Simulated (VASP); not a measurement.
# C in VASP: a series of runs, part 2 of 2

VASP 6.6.1. Earlier steps stand in the parts before.

## 3. Single point, PBEsol+D3(BJ) (atoms displaced along a vibrational mode)

File INCAR:

```
SYSTEM = C
ALGO     = Normal         ! electronic algorithm
EDIFF    = 1E-6           ! SCF threshold, eV
ENCUT    = 600            ! plane-wave cutoff, eV
GGA      = PS             ! functional
GGA_COMPAT= .FALSE.      
ISIF     = 2              ! what is computed and relaxed
ISMEAR   = 0              ! smearing method
IVDW     = 12             ! dispersion correction
LASPH    = .TRUE.         ! aspherical terms in the spheres
LCHARG   = .TRUE.         ! write CHGCAR
LELF     = .TRUE.         ! ELF
LREAL    = .FALSE.        ! projectors in reciprocal space
LVHAR    = .TRUE.       
LWAVE    = .FALSE.        ! write WAVECAR
NBANDS   = 16             ! bands
NELM     = 120            ! most SCF steps
PREC     = Accurate       ! precision mode
SIGMA    = 0.15           ! smearing width, eV
```

File KPOINTS:

```
k-points
0
G
  18 12 10
  0 0 0
```

File POSCAR:

```
C
1.0
   -2.4576582504      0.0000000000      0.0000000000
    0.0000000000      0.0000000000     -3.5294825081
    0.0000000000     -4.2567889574      0.0000000000
C
4
Direct
    0.5000000000      0.0000000000      0.1525715352
    0.0000000000      0.0000000000      0.6525715352
    0.0000000000      0.0000000000      0.3474284648
    0.5000000000      0.0000000000      0.8474284648
```

Potentials or basis: VASP PAW PBE potentials, release 64 (C).

Launch:

```console
cat potpaw_PBE.64/C/POTCAR > POTCAR
mpirun -np 1 vasp_std > vasp.out
```

OUTCAR:

```text
SYSTEM = C
   EDIFF = 1E-6
   ENCUT = 600
   GGA = PS
   ISIF = 2
   ISMEAR = 0
   IVDW = 12
   LASPH = .TRUE.
   LREAL = .FALSE.
   NELM = 120
   PREC = Accurate
 IVDW          = 12

 ion  position               nearest neighbor table
   1  0.500  0.000  0.153-   4 1.30   3 1.48   3 1.48
   2  0.000  0.000  0.653-   3 1.30   4 1.48   4 1.48
   3  0.000  0.000  0.347-   2 1.30   1 1.48   1 1.48
   4  0.500  0.000  0.847-   1 1.30   2 1.48   2 1.48

  LATTYP: Found a simple orthorhombic cell.
 ALAT       =     2.4576582504
 B/A-ratio  =     1.4361160701
 C/A-ratio  =     1.7320508076

  Lattice vectors:

 A1 = (  -2.4576582504,   0.0000000000,   0.0000000000)
 A2 = (   0.0000000000,   0.0000000000,  -3.5294825081)
 A3 = (   0.0000000000,  -4.2567889574,   0.0000000000)

Analysis of symmetry for initial positions (statically):
=====================================================================
 Subroutine PRICEL returns following result:

  LATTYP: Found a hexagonal cell.
 ALAT       =     2.4576582504
 C/A-ratio  =     1.4361160700
[... 191 lines left out ...]

 val. band max:        3.9493334976   @ k =   0.2222   0.3333   0.0000
 cond. band min:       3.9669667932   @ k =   0.1667   0.0000   0.0000
 fundamental gap:      0.0176332956
 Fermi energy:         3.9497742263

 k-point     1 :       0.0000    0.0000    0.0000
  band No.  band energies     occupation
      1     -15.4417      2.00000
      2     -10.1441      2.00000
      3      -9.5689      2.00000
      4      -2.7164      2.00000
      5      -1.5060      2.00000
      6      -0.4362      2.00000
[... 433 lines left out ...]
      3      -9.0693      2.00000
      4      -3.4150      2.00000
      5      -2.6012      2.00000
      6      -1.2787      2.00000
[... 8 lines left out ...]
     15      16.6805      0.00000
     16      17.2297      0.00000

 [... further k-points ...]

------------------------ aborting loop because EDIFF is reached ----------------------------------------

 Edisp (eV)   -0.41882

 E8    (eV) :    -0.2035

  FORCE on cell =-STRESS in cart. coord.  units (eV):
  Direction    XX          YY          ZZ          XY          YZ          ZX
  --------------------------------------------------------------------------------------
  -------------------------------------------------------------------------------------
  Total      -1.05697     6.38045    -0.16368     0.00000     0.00000     0.00000
  in kB     -45.86241   276.85186    -7.10204     0.00000     0.00000     0.00000
  external pressure =       74.63 kB  Pullay stress =        0.00 kB

 VOLUME and BASIS-vectors are now :
 -----------------------------------------------------------------------------
  energy-cutoff  :      600.00
  volume of cell :       36.92
      direct lattice vectors                 reciprocal lattice vectors
    -2.457658250  0.000000000  0.000000000    -0.406891397  0.000000000  0.000000000
     0.000000000  0.000000000 -3.529482508     0.000000000  0.000000000 -0.283327654
     0.000000000 -4.256788957  0.000000000     0.000000000 -0.234918858  0.000000000

 POSITION                                       TOTAL-FORCE (eV/Angst)
 -----------------------------------------------------------------------------------
     -1.22883     -0.64946      0.00000        -0.000000     -7.619644     -0.000000
      0.00000     -2.77786      0.00000         0.000000     -7.619644      0.000000
      0.00000     -1.47893      0.00000         0.000000      7.619644      0.000000
     -1.22883     -3.60732      0.00000         0.000000      7.619644      0.000000
 -----------------------------------------------------------------------------------
    total drift:                               -0.000000     -0.000000      0.000000

  FREE ENERGIE OF THE ION-ELECTRON SYSTEM (eV)
  ---------------------------------------------------
  free  energy   TOTEN  =       -38.1027708624 eV

  energy  without entropy=      -38.1008677343  energy(sigma->0) =      -38.10181930
```

stdout:

```text
POSCAR found type information on POSCAR C
 POSCAR found :  1 types and       4 ions
 scaLAPACK will be used
 -----------------------------------------------------------------------------
|                                                                             |
|                                                                             |
|     You enforced a specific xc type in the INCAR file but a different       |
|     I HOPE YOU KNOW WHAT YOU ARE DOING!                                     |
|                                                                             |
 -----------------------------------------------------------------------------

 LDA part: xc-table for (Slater+PW92), standard interpolation
 POSCAR, INCAR and KPOINTS ok, starting setup
 FFT: planning ... GRIDC
 FFT: planning ... GRID_SOFT
 FFT: planning ... GRID
 WAVECAR not read
 entering main loop
```

Run time: 5.2 min. Hardware: 1 thread of AMD EPYC 9755, shared host; peak memory 0.29 GiB.

Results:

- Free energy: -38.1028 eV
- Pressure: 7.5 GPa
- Largest force: 7.620 eV/Å
- Band gap on the k mesh: zero (bands 8 and 9 overlap by 0.69 eV)
- Dispersion energy per atom: -0.105 eV

Forces in eV/Å, atoms in the order of the input:
```
C    0.000 -7.620  0.000
C    0.000 -7.620  0.000
C    0.000  7.620  0.000
C    0.000  7.620  0.000
```

Levels at points of the mesh, in eV from the Fermi level:
```tsv
k point	band 6	band 7	band 8	band 9	band 10	band 11
(0.00, 0.00, 0.00)	-4.39	-0.85	-0.56	1.18	3.95	6.31
(0.50, 0.00, 0.00)	-9.39	-2.29	-2.29	4.42	4.42	9.00
(0.00, 0.50, 0.00)	-4.36	-1.77	-0.82	-0.02	6.36	8.26
(0.50, 0.50, 0.00)	-9.28	-3.44	-3.44	3.45	3.45	9.91
(0.00, 0.00, 0.50)	-4.89	-3.79	-3.79	5.78	5.78	7.59
(0.50, 0.00, 0.50)	-6.36	-2.06	-2.06	3.49	3.49	6.91
(0.00, 0.50, 0.50)	-6.35	-3.76	-3.76	6.89	6.89	9.22
(0.50, 0.50, 0.50)	-6.32	-3.08	-3.08	1.93	1.93	7.16
```

Caveat: the cell differs from its parent crystal (atoms displaced along a vibrational mode); the stress differs along the axes, from -5 to 28 GPa; the PAW data sets were made with another functional, which shifts forces and pressure a little.

## 4. Single point, PBEsol+D3(BJ) (atoms displaced along several vibrational modes)

File INCAR:

```
  PREC = Accurate
  ENCUT = 600
  EDIFF = 1E-6
  ISMEAR = 0
  SIGMA = 0.15
  LREAL = F
  LASPH = T
  NELM = 120
  ALGO = Normal
  ISIF = 2
  LWAVE = F
  LCHARG = F
  GGA = PS
  IVDW = 12
  NBANDS = 16
  GGA_COMPAT = F
```

File KPOINTS:

```
regular mesh
0
Gamma
  18 12 10
```

File POSCAR:

```
C
1.0
   -2.4576582504      0.0000000000      0.0000000000
    0.0000000000      0.0000000000     -3.5294825081
    0.0000000000     -4.2567889574      0.0000000000
C
4
Direct
    0.5000000000      0.0000000000      0.1666666667
    0.0000000000      0.0000000000      0.6384764038
    0.0000000000      0.0000000000      0.3333333333
    0.5000000000      0.0000000000      0.8615235962
```

Potentials or basis: VASP PAW PBE potentials, release 64 (C).

Launch:

```console
cat potpaw_PBE.64/C/POTCAR > POTCAR
mpirun -np 1 vasp_std > vasp.out
```

OUTCAR:

```text
PREC = Accurate
   ENCUT = 600
   EDIFF = 1E-6
   ISMEAR = 0
   LREAL = F
   LASPH = T
   NELM = 120
   ISIF = 2
   GGA = PS
   IVDW = 12
 IVDW          = 12

 ion  position               nearest neighbor table
   1  0.500  0.000  0.167-   4 1.30   3 1.42   3 1.42
   2  0.000  0.000  0.638-   3 1.30   4 1.55   4 1.55
   3  0.000  0.000  0.333-   2 1.30   1 1.42   1 1.42
   4  0.500  0.000  0.862-   1 1.30   2 1.55   2 1.55

  LATTYP: Found a simple orthorhombic cell.
 ALAT       =     2.4576582504
 B/A-ratio  =     1.4361160701
 C/A-ratio  =     1.7320508076

  Lattice vectors:

 A1 = (  -2.4576582504,   0.0000000000,   0.0000000000)
 A2 = (   0.0000000000,   0.0000000000,  -3.5294825081)
 A3 = (   0.0000000000,  -4.2567889574,   0.0000000000)

Analysis of symmetry for initial positions (statically):
=====================================================================
 Subroutine PRICEL returns:
 Original cell was already a primitive cell.

 Routine SETGRP: Setting up the symmetry group for a
 simple orthorhombic supercell.

 Subroutine GETGRP returns: Found  8 space group operations
 (whereof  4 operations were pure point group operations)
 out of a pool of  8 trial point group operations.

The static configuration has the point symmetry C_2v.
 The point group associated with its full space group is D_2h.

Analysis of symmetry for dynamics (positions and initial velocities):
=====================================================================
 Subroutine PRICEL returns:
 Original cell was already a primitive cell.

 Routine SETGRP: Setting up the symmetry group for a
 simple orthorhombic supercell.

 Subroutine GETGRP returns: Found  8 space group operations
 (whereof  4 operations were pure point group operations)
 out of a pool of  8 trial point group operations.

The dynamic configuration has the point symmetry C_2v.
 The point group associated with its full space group is D_2h.

[... 123 lines left out ...]
  volume/ion in A,a.u.               =       9.23        62.29
  Fermi-wavevector in a.u.,A,eV,Ry     =   1.238825  2.341040 20.880688  1.534687
  Thomas-Fermi vector in A             =   2.373334
   LORBIT       =      0    0 simple, 1 ext, 2 COOP (PROOUT), +10 PAW based schemes
   GGA     = PS    functional components
   LHFCALC =     F    Hartree Fock is set to
   AEXX    =    0.0000 exact exchange contribution
   IVDW    =    12    specifies the selected vdW correction
   LEPSILON=     F    determine dielectric tensor
   LRPA    =     F    only Hartree local field effects (RPA)
 non-spin polarized calculation
 Gauss-broadening in eV      SIGMA  =   0.15
  energy-cutoff  :      600.00
  volume of cell :       36.92
 maximum number of plane-waves:      1256
 NGX is ok and might be reduce to    20

 number of electron      16.0000000 magnetization

 Free energy of the ion-electron system (eV)
  ---------------------------------------------------
  ext. energy  EPLUGINS =         0.00000000
  ---------------------------------------------------
  free energy    TOTEN  =       -37.18112629 eV

  energy without entropy =      -37.17919070  energy(sigma->0) =      -37.18015849

 E-fermi :   3.9556     XC(G=0): -10.1814

 val. band max:        3.9491078788   @ k =   0.2778   0.4167   0.0000
 cond. band min:       3.9706881392   @ k =   0.1111   0.4167   0.0000
 fundamental gap:      0.0215802605
 Fermi energy:         3.9556336015

 k-point     1 :       0.0000    0.0000    0.0000
  band No.  band energies     occupation
      1     -15.5451      2.00000
      2     -10.1919      2.00000
      3      -9.4253      2.00000
      4      -2.8004      2.00000
      5      -1.9864      2.00000
      6      -0.2921      2.00000
[... 433 lines left out ...]
      3      -8.9215      2.00000
      4      -3.8028      2.00000
      5      -2.6738      2.00000
      6      -1.1711      2.00000
[... 8 lines left out ...]
     15      16.7011      0.00000
     16      17.2860      0.00000

 [... further k-points ...]

------------------------ aborting loop because EDIFF is reached ----------------------------------------

 Edisp (eV)   -0.41357

 E8    (eV) :    -0.2009

  FORCE on cell =-STRESS in cart. coord.  units (eV):
  Direction    XX          YY          ZZ          XY          YZ          ZX
  --------------------------------------------------------------------------------------
  -------------------------------------------------------------------------------------
  Total       0.58726     6.55282    -0.15637     0.00000     0.00000     0.00000
  in kB      25.48179   284.33107    -6.78505     0.00000     0.00000     0.00000
  external pressure =      101.01 kB  Pullay stress =        0.00 kB

 VOLUME and BASIS-vectors are now :
 -----------------------------------------------------------------------------
  energy-cutoff  :      600.00
  volume of cell :       36.92
      direct lattice vectors                 reciprocal lattice vectors
    -2.457658250  0.000000000  0.000000000    -0.406891397  0.000000000  0.000000000
     0.000000000  0.000000000 -3.529482508     0.000000000  0.000000000 -0.283327654
     0.000000000 -4.256788957  0.000000000     0.000000000 -0.234918858  0.000000000

 POSITION                                       TOTAL-FORCE (eV/Angst)
 -----------------------------------------------------------------------------------
     -1.22883     -0.70946      0.00000         0.000000     -3.040644      0.000000
      0.00000     -2.71786      0.00000         0.000000    -11.474457      0.000000
      0.00000     -1.41893      0.00000         0.000000      3.040644      0.000000
     -1.22883     -3.66732      0.00000         0.000000     11.474457      0.000000
 -----------------------------------------------------------------------------------
    total drift:                               -0.000000     -0.000000      0.000000

  FREE ENERGIE OF THE ION-ELECTRON SYSTEM (eV)
  ---------------------------------------------------
  free  energy   TOTEN  =       -37.5946916102 eV

  energy  without entropy=      -37.5927560243  energy(sigma->0) =      -37.59372382
```

OSZICAR:

```text
N       E                     dE             d eps       ncg     rms          rms(c)
DAV:   1     0.390664959989E+02    0.39066E+02   -0.85141E+03 13440   0.103E+03
DAV:   2    -0.368956217819E+02   -0.75962E+02   -0.69360E+02 18704   0.202E+02
DAV:   3    -0.398917311617E+02   -0.29961E+01   -0.29801E+01 17648   0.377E+01
DAV:   4    -0.399166766231E+02   -0.24945E-01   -0.24940E-01 17272   0.411E+00
DAV:   5    -0.399170638555E+02   -0.38723E-03   -0.38722E-03 17480   0.486E-01    0.957E+00
DAV:   6    -0.378078604503E+02    0.21092E+01   -0.15174E+00 16792   0.856E+00    0.545E+00
DAV:   7    -0.371719559816E+02    0.63590E+00   -0.14854E+00 17424   0.804E+00    0.164E+00
DAV:   8    -0.371790721771E+02   -0.71162E-02   -0.60023E-02 16392   0.152E+00    0.721E-01
DAV:   9    -0.371807496579E+02   -0.16775E-02   -0.25017E-03 15760   0.410E-01    0.611E-02
DAV:  10    -0.371810388115E+02   -0.28915E-03   -0.19063E-04 16544   0.107E-01    0.415E-02
DAV:  11    -0.371811272553E+02   -0.88444E-04   -0.10147E-04 14608   0.625E-02    0.132E-02
DAV:  12    -0.371811262860E+02    0.96930E-06   -0.24120E-06 18096   0.130E-02
   1 F= -.37594692E+02 E0= -.37593724E+02  d E =-.193559E-02
```

stdout:

```text
POSCAR found type information on POSCAR C
 POSCAR found :  1 types and       4 ions
 scaLAPACK will be used
 -----------------------------------------------------------------------------
|                                                                             |
|                                                                             |
|     You enforced a specific xc type in the INCAR file but a different       |
|     I HOPE YOU KNOW WHAT YOU ARE DOING!                                     |
|                                                                             |
 -----------------------------------------------------------------------------

 LDA part: xc-table for (Slater+PW92), standard interpolation
 POSCAR, INCAR and KPOINTS ok, starting setup
 FFT: planning ... GRIDC
 FFT: planning ... GRID_SOFT
 FFT: planning ... GRID
 WAVECAR not read
 entering main loop
```

Wall time 4.9 min (1 thread of AMD EPYC 9755, shared host); peak memory 0.29 GiB.

Results:

| Property | Result |
| --- | --- |
| Free energy | -37.5947 eV |
| Pressure | 10.1 GPa |
| Largest force | 11.474 eV/Å |
| Band gap on the k mesh | zero (bands 8 and 9 overlap by 0.76 eV) |
| Dispersion energy per atom | -0.103 eV |

Forces on the atoms (eV/Å):
```
C     0.000  -3.041   0.000
C     0.000 -11.474   0.000
C     0.000   3.041   0.000
C     0.000  11.474   0.000
```

Stress tensor (GPa, compression positive):
```
 2.55  0.00  0.00
 0.00 28.43  0.00
 0.00  0.00 -0.68
```

Caveat: the cell differs from its parent crystal (atoms displaced along several vibrational modes); the stress differs along the axes, from -1 to 28 GPa; the PAW data sets were made with another functional, which shifts forces and pressure a little.

## 5. Single point, PBEsol+D3(BJ) (atoms displaced along several vibrational modes)

File INCAR:

```
SYSTEM = C
PREC     = Accurate       ! precision mode
ENCUT    = 600            ! plane-wave cutoff, eV
EDIFF    = 1E-6           ! SCF threshold, eV
ISMEAR   = 0              ! smearing method
SIGMA    = 0.15           ! smearing width, eV
LREAL    = .False.        ! projectors in reciprocal space
LASPH    = .True.         ! aspherical terms in the spheres
NELM     = 120            ! most SCF steps
ALGO     = Normal         ! electronic algorithm
ISIF     = 2              ! what is computed and relaxed
LWAVE    = .False.        ! write WAVECAR
LCHARG   = .False.        ! write CHGCAR
GGA      = PS             ! functional
IVDW     = 12             ! dispersion correction
NBANDS   = 16             ! bands
GGA_COMPAT= .False.
```

File KPOINTS:

```
regular mesh
0
Gamma
  18 12 10
  0 0 0
```

File POSCAR:

```
C
1.0
   -2.4576582504      0.0000000000      0.0000000000
    0.0000000000      0.0000000000     -3.5294825081
    0.0000000000     -4.2567889574      0.0000000000
C
4
Direct
    0.5000000000      0.0000000000      0.1596191010
    0.0000000000      0.0000000000      0.6455239695
    0.0000000000      0.0000000000      0.3403808990
    0.5000000000      0.0000000000      0.8544760305
```

Launch:

```console
cat potpaw_PBE.64/C/POTCAR > POTCAR
mpirun -np 1 vasp_std > vasp.out
```

Wall time 4.9 min (1 thread of AMD EPYC 9755, shared host); peak memory 0.29 GiB.

Results (log left out):

| Quantity | Value |
| --- | --- |
| Free energy | -37.9754 eV |
| Pressure | 8.1 GPa |
| Largest force | 9.649 eV/Å |
| Band gap on the k mesh | zero (bands 8 and 9 overlap by 0.71 eV) |
| Dispersion energy per atom | -0.104 eV |

Forces in eV/Å, atoms in the order of the input:
```
C    0.000 -5.406  0.000
C    0.000 -9.649  0.000
C    0.000  5.406  0.000
C    0.000  9.649  0.000
```

Stress tensor (GPa, compression positive):
```
-2.79  0.00  0.00
 0.00 27.87  0.00
 0.00  0.00 -0.69
```

Levels at points of the mesh, in eV from the Fermi level:
```
           k point  band 4  band 5  band 6  band 7  band 8  band 9  band 10  band 11  band 12  band 13
(0.00, 0.00, 0.00)   -6.69   -5.59   -4.35   -0.75   -0.55    1.18     3.95     6.29     7.89    10.62
(0.50, 0.00, 0.00)   -9.69   -9.24   -9.24   -2.30   -2.30    4.42     4.42     8.96     8.96    10.26
(0.00, 0.50, 0.00)   -8.22   -5.55   -4.32   -1.76   -0.72   -0.03     6.34     8.17     9.40    10.75
(0.50, 0.50, 0.00)   -9.61   -9.13   -9.13   -3.45   -3.45    3.45     3.45     9.91     9.91    10.10
(0.00, 0.00, 0.50)   -7.73   -5.19   -4.61   -4.50   -3.12    5.69     5.87     7.26     7.93     8.67
(0.50, 0.00, 0.50)  -12.54   -6.33   -6.33   -2.07   -2.07    3.49     3.49     6.83     6.83    11.00
(0.00, 0.50, 0.50)   -7.67   -6.61   -6.11   -4.47   -3.09    6.58     7.21     8.85     9.56    10.84
(0.50, 0.50, 0.50)  -12.41   -6.29   -6.29   -3.09   -3.09    1.93     1.93     7.08     7.08    13.19
```

Caveat: the cell differs from its parent crystal (atoms displaced along several vibrational modes); the stress differs along the axes, from -3 to 28 GPa; the PAW data sets were made with another functional, which shifts forces and pressure a little.

## 6. Summary

| cell | gap on the mesh (eV) | pressure (GPa) | largest force (eV/Å) |
| --- | --- | --- | --- |
| as given, atomic positions A | none | 6.3 | 7.94 |
| as given, atomic positions B | none | 7.5 | 7.62 |
| as given, atomic positions C | none | 10.1 | 11.47 |
| as given, atomic positions D | none | 8.1 | 9.65 |

Alike in all rows: task single point; level PBEsol+D3(BJ); potentials or basis VASP PAW PBE potentials, release 64 (C); no spin polarisation; k mesh 18 × 12 × 10; cutoff (eV) 600; smearing gaussian 0.15 eV.

Caveats: the PAW data sets were made with another functional, which shifts forces and pressure a little; the stress differs along the axes, from -4 to 23 GPa (at least some runs); the stress differs along the axes, from -5 to 28 GPa (at least some runs); the stress differs along the axes, from -1 to 28 GPa (at least some runs); the stress differs along the axes, from -3 to 28 GPa (at least some runs).

Absolute energies hang on the potentials; compare differences alone.

The gap in the log of VASP goes by the Fermi energy; the results here count the filled bands.